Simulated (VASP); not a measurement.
# SnPtSe2S2 (an interface model) in VASP: single point with PBE

Aim: the single point of SnPtSe2S2 (an interface model) with PBE.

All numbers are computed with VASP 6.6.1; they aren't measurements. Logs are shortened: lines on timing, memory, paths and dates and some standing lists are left out, and cuts for length are marked.

### 1 The cell of the first run

The cell holds layers of an interface, 6 atoms: a = 3.725 Å, b = 3.725 Å, c = 24.180 Å, α = 90.00°, β = 90.00°, γ = 120.00°.

### 2 Single point, PBE

INCAR

```
SYSTEM = SnPtSe2S2
  ALGO = Normal
  DIPOL = 0.5 0.5 0.504
  EDIFF = 1E-6
  ENCUT = 400
  GGA = PE
  GGA_COMPAT = .False.
  IDIPOL = 3
  ISIF = 2
  ISMEAR = 0
  LASPH = .True.
  LCHARG = .True.
  LDIPOL = .True.
  LELF = .True.
  LREAL = .False.
  LVACPOTAV = .True.
  LVHAR = .True.
  LWAVE = .False.
  NBANDS = 33
  NELM = 120
  NELMDL = -8
  PREC = Accurate
  SIGMA = 0.04
```

KPOINTS

```
k-points
0
Gamma
  12 12 1
  0 0 0
```

POSCAR

```
SnPtSe2S2
1.0
    3.7248276278      0.0000000000      0.0000000000
   -1.8624138139      3.2257953504      0.0000000000
    0.0000000000      0.0000000000     24.1800000000
S Sn Se Pt
2 1 2 1
Direct
    0.3333333333      0.6666666667      0.3043330264
    0.6666666667      0.3333333333      0.4259825306
    0.0000000000      0.0000000000      0.3651321242
    0.0000000000      0.0000000000      0.5872599071
    0.3333333333      0.6666666667      0.6965148133
    0.6666666667      0.3333333333      0.6418694098
```

Potentials or basis: VASP PAW PBE potentials, release 64 (S, Sn_d, Se, Pt).

Command:

```console
cat potpaw_PBE.64/S/POTCAR potpaw_PBE.64/Sn_d/POTCAR potpaw_PBE.64/Se/POTCAR potpaw_PBE.64/Pt/POTCAR > POTCAR
mpirun -np 1 vasp_std > vasp.out
```

OUTCAR:

```text
SYSTEM = SnPtSe2S2
   EDIFF = 1E-6
   ENCUT = 400
   GGA = PE
   ISIF = 2
   ISMEAR = 0
   LASPH = .True.
   LREAL = .False.
   NELM = 120
   NELMDL = -8
   PREC = Accurate

 ion  position               nearest neighbor table
   1  0.333  0.667  0.304-   3 2.61   3 2.61   3 2.61
   2  0.667  0.333  0.426-   3 2.61   3 2.61   3 2.61
   3  0.000  0.000  0.365-   1 2.61   1 2.61   1 2.61   2 2.61   2 2.61   2 2.61
   4  0.000  0.000  0.587-   6 2.52   6 2.52   6 2.52
   5  0.333  0.667  0.697-   6 2.52   6 2.52   6 2.52
   6  0.667  0.333  0.642-   4 2.52   4 2.52   4 2.52   5 2.52   5 2.52   5 2.52

  LATTYP: Found a hexagonal cell.
 ALAT       =     3.7248276278
 C/A-ratio  =     6.4915755617

  Lattice vectors:

 A1 = (   3.7248276278,   0.0000000000,   0.0000000000)
 A2 = (  -1.8624138139,   3.2257953504,   0.0000000000)
 A3 = (   0.0000000000,   0.0000000000,  24.1800000000)

Analysis of symmetry for initial positions (statically):
=====================================================================
 Subroutine PRICEL returns:
 Original cell was already a primitive cell.

 Routine SETGRP: Setting up the symmetry group for a
 hexagonal supercell.

 Subroutine GETGRP returns: Found  6 space group operations
 (whereof  6 operations were pure point group operations)
 out of a pool of 24 trial point group operations.

The static configuration has the point symmetry C_3v.

Analysis of symmetry for dynamics (positions and initial velocities):
=====================================================================
 Subroutine PRICEL returns:
 Original cell was already a primitive cell.

 Routine SETGRP: Setting up the symmetry group for a
 hexagonal supercell.

 Subroutine GETGRP returns: Found  6 space group operations
 (whereof  6 operations were pure point group operations)
 out of a pool of 24 trial point group operations.

The dynamic configuration has the point symmetry C_3v.

 Subroutine INISYM returns: Found  6 space group operations
 (whereof  6 operations are pure point group operations),
 and found     1 'primitive' translations

----------------------------------------------------------------------------------------

                                     Primitive cell

  volume of cell :     290.5356

  direct lattice vectors                    reciprocal lattice vectors
     3.724827628  0.000000000  0.000000000     0.268468799  0.155000533  0.000000000
    -1.862413814  3.225795350  0.000000000     0.000000000  0.310001067  0.000000000
     0.000000000  0.000000000 24.180000000     0.000000000  0.000000000  0.041356493

  length of vectors
     3.724827628  3.724827628 24.180000000     0.310001067  0.310001067  0.041356493

  position of ions in fractional coordinates (direct lattice)
     0.333333333  0.666666667  0.304333026
     0.666666667  0.333333333  0.425982531
     0.000000000  0.000000000  0.365132124
     0.000000000  0.000000000  0.587259907
     0.333333333  0.666666667  0.696514813
     0.666666667  0.333333333  0.641869410

  ion indices of the primitive-cell ions
   primitive index   ion index
                 1           1
                 2           2
                 3           3
                 4           4
                 5           5
                 6           6

----------------------------------------------------------------------------------------

 KPOINTS: k-points

Automatic generation of k-mesh.
 Grid dimensions read from file:
 generate k-points for:   12   12    1

 Generating k-lattice:

  Cartesian coordinates                     Fractional coordinates (reciprocal lattice)
     0.022372400  0.012916711  0.000000000     0.083333333  0.000000000  0.000000000
     0.000000000  0.025833422  0.000000000     0.000000000  0.083333333  0.000000000
     0.000000000  0.000000000  0.041356493     0.000000000  0.000000000  1.000000000

  Length of vectors
     0.025833422  0.025833422  0.041356493

  Shift w.r.t. Gamma in fractional coordinates (k-lattice)
     0.000000000  0.000000000  0.000000000

 Subroutine IBZKPT returns following result:
 ===========================================

 Found     19 irreducible k-points:

 Following reciprocal coordinates:
            Coordinates               Weight
  0.000000  0.000000  0.000000      1.000000
  0.083333  0.000000  0.000000      6.000000
  0.166667 -0.000000  0.000000      6.000000
  0.250000  0.000000  0.000000      6.000000
  0.333333  0.000000  0.000000      6.000000
  0.416667 -0.000000  0.000000      6.000000
[... 11 lines left out ...]
  0.333333  0.250000  0.000000     12.000000
  0.333333  0.333333  0.000000      2.000000
   k-points           NKPTS =     19   k-points in BZ     NKDIM =     19   number of bands    NBANDS=     33
   number of dos      NEDOS =    301   number of ions     NIONS =      6
   total plane-waves  NPLWV =  92160
   dimension x,y,z NGX =    24 NGY =   24 NGZ =  160
   dimension x,y,z NGXF=    48 NGYF=   48 NGZF=  320
   ions per type =               2   1   2   1
   NGX,Y,Z   is equivalent  to a cutoff of  10.71, 10.71, 11.00 a.u.
   NGXF,Y,Z  is equivalent  to a cutoff of  21.42, 21.42, 22.00 a.u.
 SYSTEM =  SnPtSe2S2
   PREC   = accura    normal or accurate (medium, high low for compatibility)
   ISTART =      0    job   : 0-new  1-cont  2-samecut
   ICHARG =      2    charge: 1-file 2-atom 10-const
   ISPIN  =      1    spin polarized calculation?
   LNONCOLLINEAR =      F non collinear calculations
   LSORBIT =      F    spin-orbit coupling
   LASPH  =      T    aspherical Exc in radial PAW
   ENCUT  =  400.0 eV  29.40 Ry    5.42 a.u.   6.07  6.07 39.43*2*pi/ulx,y,z
   NELM   =    120;   NELMIN=  2; NELMDL= -8     # of ELM steps
   EDIFF  = 0.1E-05   stopping-criterion for ELM
   LREAL  =      F    real-space projection
   EDIFFG = 0.1E-04   stopping-criterion for IOM
   NSW    =      0    number of steps for IOM
   IBRION =     -1    ionic relax: 0-MD 1-quasi-New 2-CG
   NFREE  =      0    steps in history (QN), initial steepest desc. (CG)
   ISIF   =      2    stress and relaxation
   ISYM   =      2    0-nonsym 1-usesym 2-fastsym
   POTIM  = 0.5000    time-step for ionic-motion
   TEBEG  =    0.0;   TEEND  =   0.0 temperature during run
   PSTRESS=    0.0 pullay stress
   NELECT =      48.0000    total number of electrons
   NUPDOWN=      -1.0000    fix difference up-down
   EMIN   =  10.00;   EMAX   =-10.00  energy-range for DOS
   EFERMI =   0.00;   METHOD = LEGACY
   ISMEAR =     0;   SIGMA  =   0.04  broadening in eV -4-tet -1-fermi 0-gaus
   EFERMI_NEDOS =   21; number of points for ismear=-14 and -15
   IALGO  =     38    algorithm
   IMIX   =      4    mixing-type and parameters
     AMIX     =   0.40;   BMIX     =  1.00
     AMIX_MAG =   1.60;   BMIX_MAG =  1.00
  volume/ion in A,a.u.               =      48.42       326.77
  Fermi-wavevector in a.u.,A,eV,Ry     =   0.898302  1.697544 10.979162  0.806946
  Thomas-Fermi vector in A             =   2.020994
   LORBIT       =      0    0 simple, 1 ext, 2 COOP (PROOUT), +10 PAW based schemes
   GGA     = PE    functional components
   LHFCALC =     F    Hartree Fock is set to
   AEXX    =    0.0000 exact exchange contribution
   IVDW    =     0    specifies the selected vdW correction
   LEPSILON=     F    determine dielectric tensor
   LRPA    =     F    only Hartree local field effects (RPA)
 non-spin polarized calculation
 Gauss-broadening in eV      SIGMA  =   0.04
  energy-cutoff  :      400.00
  volume of cell :      290.54
 maximum number of plane-waves:      5352
   NGX = 13   NGY = 13   NGZ = 79

 dipolmoment           0.000000      0.000000      0.000820 electrons x Angstroem

 number of electron      48.0000006 magnetization

 dipolmoment           0.000000      0.000000     -0.002059 electrons x Angstroem

 Free energy of the ion-electron system (eV)
  ---------------------------------------------------
  ext. energy  EPLUGINS =         0.00000000
  ---------------------------------------------------
  free energy    TOTEN  =       -27.51283654 eV

  energy without entropy =      -27.51283654  energy(sigma->0) =      -27.51283654

 E-fermi :  -0.4990     XC(G=0):  -5.1745

 val. band max:       -0.7254147493   @ k =   0.0833   0.0000   0.0000
 cond. band min:      -0.2893236955   @ k =   0.5000   0.0000   0.0000
 fundamental gap:      0.4360910538
 Fermi energy:        -0.4990143602

 k-point     1 :       0.0000    0.0000    0.0000
  band No.  band energies     occupation
      1     -22.5742      2.00000
      2     -22.5742      2.00000
      3     -22.5445      2.00000
      4     -22.5206      2.00000
      5     -22.5206      2.00000
      6     -15.0213      2.00000
[... 25 lines left out ...]
     32       4.5829      0.00000
     33       4.7615      0.00000

 k-point     2 :       0.0833    0.0000    0.0000
  band No.  band energies     occupation
      1     -22.5778      2.00000
      2     -22.5709      2.00000
      3     -22.5419      2.00000
      4     -22.5228      2.00000
      5     -22.5203      2.00000
      6     -14.9494      2.00000
[... 25 lines left out ...]
     32       4.6961      0.00000
     33       5.1493      0.00000

 k-point     3 :       0.1667   -0.0000    0.0000
  band No.  band energies     occupation
      1     -22.5887      2.00000
      2     -22.5630      2.00000
      3     -22.5358      2.00000
      4     -22.5265      2.00000
      5     -22.5183      2.00000
      6     -14.7377      2.00000
[... 25 lines left out ...]
     32       4.9728      0.00000
     33       5.5219      0.00000

 k-point     4 :       0.2500    0.0000    0.0000
  band No.  band energies     occupation
      1     -22.6049      2.00000
      2     -22.5553      2.00000
      3     -22.5382      2.00000
      4     -22.5196      2.00000
      5     -22.5122      2.00000
      6     -14.4016      2.00000
[... 25 lines left out ...]
     32       5.2612      0.00000
     33       5.3907      0.00000

 k-point     5 :       0.3333    0.0000    0.0000
  band No.  band energies     occupation
      1     -22.6218      2.00000
      2     -22.5516      2.00000
      3     -22.5441      2.00000
      4     -22.5084      2.00000
      5     -22.5020      2.00000
      6     -13.9766      2.00000
[... 424 lines left out ...]
 k-point    17 :       0.2500    0.2500    0.0000
  band No.  band energies     occupation
      1     -22.6129      2.00000
      2     -22.5711      2.00000
      3     -22.5313      2.00000
      4     -22.5174      2.00000
      5     -22.4941      2.00000
      6     -13.4126      2.00000
[... 25 lines left out ...]
     32       6.1972      0.00000
     33       6.2171      0.00000

 k-point    18 :       0.3333    0.2500    0.0000
  band No.  band energies     occupation
      1     -22.6101      2.00000
      2     -22.5782      2.00000
      3     -22.5289      2.00000
      4     -22.5102      2.00000
      5     -22.4989      2.00000
      6     -13.1335      2.00000
[... 25 lines left out ...]
     32       6.0503      0.00000
     33       6.8194      0.00000

 k-point    19 :       0.3333    0.3333    0.0000
  band No.  band energies     occupation
      1     -22.5946      2.00000
      2     -22.5946      2.00000
      3     -22.5171      2.00000
      4     -22.5171      2.00000
      5     -22.5030      2.00000
      6     -13.0698      2.00000
[... 25 lines left out ...]
     32       6.5922      0.00000
     33       7.0343      0.00000

------------------------ aborting loop because EDIFF is reached ----------------------------------------

  FORCE on cell =-STRESS in cart. coord.  units (eV):
  Direction    XX          YY          ZZ          XY          YZ          ZX
  --------------------------------------------------------------------------------------
  -------------------------------------------------------------------------------------
  Total       -0.0023080     -0.0023080     -0.0614682     -0.0000000      0.0000000      0.0000000
  in kB       -0.0127275     -0.0127275     -0.3389705     -0.0000000      0.0000000      0.0000000
  external PRESSURE =      -0.1214752 kB  Pullay stress =       0.0000000 kB

 VOLUME and BASIS-vectors are now :
 -----------------------------------------------------------------------------
  energy-cutoff  :      400.00
  volume of cell :      290.54
      direct lattice vectors                 reciprocal lattice vectors
     3.724827628  0.000000000  0.000000000     0.268468799  0.155000533  0.000000000
    -1.862413814  3.225795350  0.000000000     0.000000000  0.310001067  0.000000000
     0.000000000  0.000000000 24.180000000     0.000000000  0.000000000  0.041356493

 POSITION                                       TOTAL-FORCE (eV/Angst)
 -----------------------------------------------------------------------------------
     -0.00000      2.15053      7.35877         0.000000      0.000000      0.004035
      1.86241      1.07527     10.30026        -0.000000     -0.000000     -0.004843
      0.00000      0.00000      8.82889        -0.000000     -0.000000      0.000086
      0.00000      0.00000     14.19994        -0.000000      0.000000      0.000219
     -0.00000      2.15053     16.84173         0.000000     -0.000000     -0.000071
      1.86241      1.07527     15.52040         0.000000     -0.000000      0.000574
 -----------------------------------------------------------------------------------
    total drift:                               -0.000000     -0.000000      0.000322

  FREE ENERGIE OF THE ION-ELECTRON SYSTEM (eV)
  ---------------------------------------------------
  free  energy   TOTEN  =       -27.5128365392 eV

  energy  without entropy=      -27.5128365392  energy(sigma->0) =      -27.51283654

 vacuum level on the upper side and lower side of the slab         4.955         4.986
```

Wall time 4.7 min (1 thread of Intel Xeon (Emerald Rapids), shared host); peak memory 0.37 GiB.

What came out:

```yaml
Free_energy: -27.5128 eV
Largest_force: 0.005 eV/Å
Band_gap_on_the_k_mesh: 0.44 eV (least direct gap 1.16 eV)
```

Forces in eV/Å, atoms in the order of the input:
```
S    0.000  0.000  0.004
S    0.000  0.000 -0.005
Sn   0.000  0.000  0.000
Se   0.000  0.000  0.000
Se   0.000  0.000  0.000
Pt   0.000  0.000  0.001
```

Caveat: spin-orbit coupling is left out, which moves the levels of the heavy elements.
